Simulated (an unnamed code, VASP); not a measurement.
Two plane-wave programs on NbAs

```xyz
2
Lattice="1.7032 -2.4344 0.0000 1.7032 2.4344 0.0000 0.0000 0.0000 4.7710" Properties=species:S:1:pos:R:3 pbc="T T T"
Nb    0.0000    0.0000    0.0000
As    1.7032    0.0000    2.3855
```

Change from the starting cell: species swapped into the TaW type (Cmmm, No. 65).

Alike in both runs: task relaxation of cell and atoms; functional PBE; k mesh 7 × 7 × 4; occupations gaussian, width 0.2 eV; no spin polarisation.

|  | VASP | unnamed code |
| --- | --- | --- |
| version | VASP 6.6.1 | unnamed code |
| potentials or method | VASP PAW PBE potentials, release 64 (Nb_sv, As), cutoff 500 eV | scalar-relativistic, plane waves, PAW |
| valence electrons in the cell | 18 | 28 |

|  | VASP | unnamed code | unnamed code less VASP |
| --- | --- | --- | --- |
| gap on the k mesh at the Fermi level, each at its own relaxed structure (eV) | none | none | - |
| relaxed volume (Å³/atom) | 16.67 | 16.69 | +0.026 |
| relaxed cell length with the largest relative difference (Å) | 3.248 | 3.242 | -0.0057 |

A gap of «none» marks a metal or a gap that the smearing closes. VASP's potentials hold 18 valence electrons a cell and the unnamed code's 28, so a difference there can come from the potentials and not from the codes.

Noted on VASP's run: the volume moved by over 15 %.

How long it took:

|  | VASP | unnamed code |
| --- | --- | --- |
| wall time | not given | 12 s |
| run on | 1 core | 1 thread |
| processor | Intel Xeon 6975P-C | AMD EPYC 9R45 (Zen 5) |
| launch command | `mpirun -np 1 vasp_std > vasp.out` | `dft run input.yaml --threads 1 --pin off --max-ram 2560MiB --backend cpu --events-out ev --progress --plain --runs-dir out` |

Each time is that of a single run on a host shared with other jobs, which can slow it. The unnamed code's time covers its whole relaxation, of 17 steps. The unnamed code was a development build.
